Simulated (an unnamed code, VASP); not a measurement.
## Al3Cu: VASP beside the unnamed code

The input INCAR:

```
PREC = Accurate
ENCUT = 520
EDIFF = 1E-7
ISMEAR = 0
SIGMA = 0.1
LREAL = False
LASPH = True
NELM = 60
ALGO = Normal
ISIF = 2
LWAVE = False
LCHARG = False
GGA = PS
NBANDS = 18
```

File KPOINTS:

```
Automatic mesh
0
Gamma
  12 12 12
```

The input POSCAR:

```
Al3Cu
1.0
    3.7299802366      0.0000000000      0.0000000000
    0.0000000000      3.7299802366      0.0000000000
    0.0000000000      0.0000000000      3.7299802366
Al Cu
3 1
Direct
    0.0000000000      0.5000000000      0.5000000000
    0.5000000000      0.0000000000      0.5000000000
    0.5000000000      0.5000000000      0.0000000000
    0.0000000000      0.0000000000      0.0000000000
```

Input for the unnamed code:

```yaml
crystal:
  lattice:
    - [3.7299802366, 0.0, 0.0]
    - [0.0, 3.7299802366, 0.0]
    - [0.0, 0.0, 3.7299802366]
  atoms:
    - { symbol: Al, position: [0.0, 0.5, 0.5] }
    - { symbol: Al, position: [0.5, 0.0, 0.5] }
    - { symbol: Al, position: [0.5, 0.5, 0.0] }
    - { symbol: Cu, position: [0.0, 0.0, 0.0] }
basis:
  ecutwfc: 420
kpoints:
  mp_grid: { grid: [12, 12, 12] }
hamiltonian:
  xc: pbesol
scf:
  occupations: { method: gaussian, width: 0.1 }
output:
  forces: true
  stress: true
  eigenvalues: true
```

Alike in both runs: task single point; functional PBEsol; k mesh 12 × 12 × 12; occupations gaussian, width 0.1 eV; no spin polarisation.

|  | VASP | unnamed code |
| --- | --- | --- |
| version | VASP 6.6.1 | unnamed code |
| potentials or method | VASP PAW PBE potentials, release 64 (Al, Cu) | scalar-relativistic, plane waves, PAW |
| plane-wave cutoff (eV) | 520 | 420 |
| valence electrons in the cell | 20 | 28 |

```tsv
	VASP	unnamed code	unnamed code less VASP
gap on the k mesh at the Fermi level (eV)	none	none	-
pressure (GPa)	17.3	17.0	-0.30
```

VASP's potentials were made for PBE, not for PBEsol. A gap of «none» marks a metal or a gap that the smearing closes. With one functional, cell and mesh, what is left measures potentials, basis and numerics. VASP's potentials hold 20 valence electrons a cell and the unnamed code's 28, so a difference there can come from the potentials and not from the codes.

Run times:

- unnamed code: 2.8 s of wall time on 1 thread of an Intel Xeon 6975P-C (Granite Rapids), started by `dft run input.yaml --threads 1 --pin off --max-ram 2560MiB --backend cpu --events-out ev --progress --plain --runs-dir out`.

Each run was timed once on a shared host, so it is rough. A run may also have computed things that aren't shown. The unnamed code was a development build.
